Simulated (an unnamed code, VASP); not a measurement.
**Two plane-wave programs on Ti5Si**

```xyz
6
Lattice="2.3980 1.3845 4.2164 -2.3980 1.3845 4.2164 0.0000 -2.7690 4.2164" Properties=species:S:1:pos:R:3 pbc="T T T"
Ti    0.0000    0.0000    1.9146
Ti    0.5015    1.3845    4.2164
Ti   -1.4497   -0.2580    4.2164
Ti    0.0000    0.0000   10.7347
Ti   -1.4497    0.2580    8.4329
Si    0.0000    0.0000    6.3247
```

Change from the starting cell: strain -0.050 along x and y, -0.050 along z, atoms carried along.

Alike in both runs: task single point; functional PBE; k mesh 12 × 12 × 12; occupations gaussian, width 0.15 eV; no spin polarisation.

```csv
,VASP,unnamed code
version,VASP 6.6.1,unnamed code
potentials or method,"VASP PAW PBE potentials, release 64 (Ti_sv, Si)","scalar-relativistic, plane waves, PAW"
plane-wave cutoff (eV),520,420
valence electrons in the cell,64,64
```

|  | VASP | unnamed code | unnamed code less VASP |
| --- | --- | --- | --- |
| gap on the k mesh at the Fermi level (eV) | none | none | - |
| pressure (GPa) | 24.8 | 25.3 | +0.42 |
| traceless stress, the component that is largest in VASP (GPa) | 2.68 | 2.72 | +0.048 |
| rms of the force components (eV/Å) | 0.136 | 0.136 | +0.0002 |

Atom by atom the forces differ by 0.002 eV/Å (rms over components). A gap of «none» marks a metal or a gap that the smearing closes.

Time and hardware:

- unnamed code: 16 s of wall time on 2 threads of an Intel Xeon 6975P-C (Granite Rapids), started by `dft run input.yaml --threads 2 --pin off --max-ram 5120MiB --backend cpu --events-out ev --progress --plain --runs-dir out`.

Each time is that of a single run on a host shared with other jobs, which can slow it. A run may also have computed things that aren't shown. The unnamed code was a development build.
